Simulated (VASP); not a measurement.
**Ga2GeSe2: relaxation of cell and atoms with PBE**

Ga2GeSe2:

```
CELL_PARAMETERS angstrom
4.38814 0.00000 0.00000
-2.19407 3.80024 0.00000
0.00000 0.00000 7.17360
ATOMIC_POSITIONS crystal
Ga 0.00000 0.00000 0.19789
Ga 0.00000 0.00000 0.80211
Ge 0.00000 0.00000 0.50000
Se 0.33333 0.66667 0.50000
Se 0.66667 0.33333 0.50000
```

The cell was generated, and may not be a known phase.

| Property | Result |
| --- | --- |
| Program | VASP 6.6.1 |
| Task | relaxation of cell and atoms |
| Functional | PBE |
| Potentials or basis | VASP PAW PBE potentials, release 64 (Ga_d, Ge_d, Se) |
| Cutoff | 500 eV |
| k mesh | 3 × 3 × 2 |
| Occupations | gaussian, width 0.15 eV |
| Spin | no spin polarisation |
| Dipole correction | no |
| Further INCAR settings | ALGO = Normal; EDIFF = 1e-07; IBRION = 2; EDIFFG = -0.08; NSW = 36; ISIF = 3 |

| Item | Value |
| --- | --- |
| Relaxed volume | 31.70 Å³/atom |
| Relaxed cell | a = 4.913 Å, b = 4.913 Å, c = 7.585 Å, α = 90.00°, β = 90.00°, γ = 120.00° |
| Space group after relaxing (to 0.1 Å) | P6/mmm (No. 191) |
| Energy gained by relaxing | 580.1 meV/atom |
| Ionic steps | 7 |
| Pressure after relaxing | 0.0 GPa |
| Largest force after relaxing | 0.075 eV/Å |
| Band gap on the k mesh | zero (bands 26 and 27 overlap by 0.25 eV) |

Forces in eV/Å, atoms in the order of the input:
```
Ga   0.000  0.000 -0.075
Ga   0.000  0.000  0.075
Ge   0.000  0.000  0.000
Se   0.000  0.000  0.000
Se   0.000  0.000  0.000
```

Stress tensor (GPa, compression positive):
```
-0.10  0.00  0.00
 0.00 -0.10  0.00
 0.00  0.00  0.05
```

The path:
```
step  energy change (eV)  largest force (eV/Å)  pressure (GPa)  volume (Å³)
   1              0.0000                4.7714           22.86       119.63
   2             -2.3996                0.6497           -3.87       188.93
   3             -2.8498                0.2466           -0.24       160.88
   4             -2.8499                0.2036           -0.44       161.79
   5             -2.8911                0.1942           -0.40       160.69
   6             -2.8958                0.1826           -0.34       160.19
   7             -2.9005                0.0747           -0.05       158.52
```

Final structure:
```
CELL_PARAMETERS angstrom
4.91254 0.00000 0.00000
-2.45627 4.25439 0.00000
0.00000 0.00000 7.58456
ATOMIC_POSITIONS crystal
Ga 0.00000 0.00000 0.17234
Ga 0.00000 0.00000 0.82766
Ge 0.00000 0.00000 0.50000
Se 0.33333 0.66667 0.50000
Se 0.66667 0.33333 0.50000
```

Levels at points of the mesh, in eV from the Fermi level:
```csv
k point,band 22,band 23,band 24,band 25,band 26,band 27,band 28,band 29,band 30,band 31
"(0.00, 0.00, 0.00)",-4.39,-3.38,-3.38,-1.96,-0.18,1.78,1.83,1.83,1.86,2.86
"(0.00, 0.00, 0.50)",-3.85,-3.36,-3.36,-2.83,-0.88,-0.19,1.28,1.28,3.86,3.86
```

Wall time 4.4 min on 1 thread of Intel(R) Xeon(R) Processor (Emerald Rapids), with other jobs on the host, peak memory 0.24 GiB.

Caveat: the k points lie up to 0.49 Å⁻¹ apart in the final cell; the volume moved by over 15 % at a fixed basis, so the end points are rough; the relaxation stopped at a loose force limit of 0.08 eV/Å, so its end isn't a converged minimum.
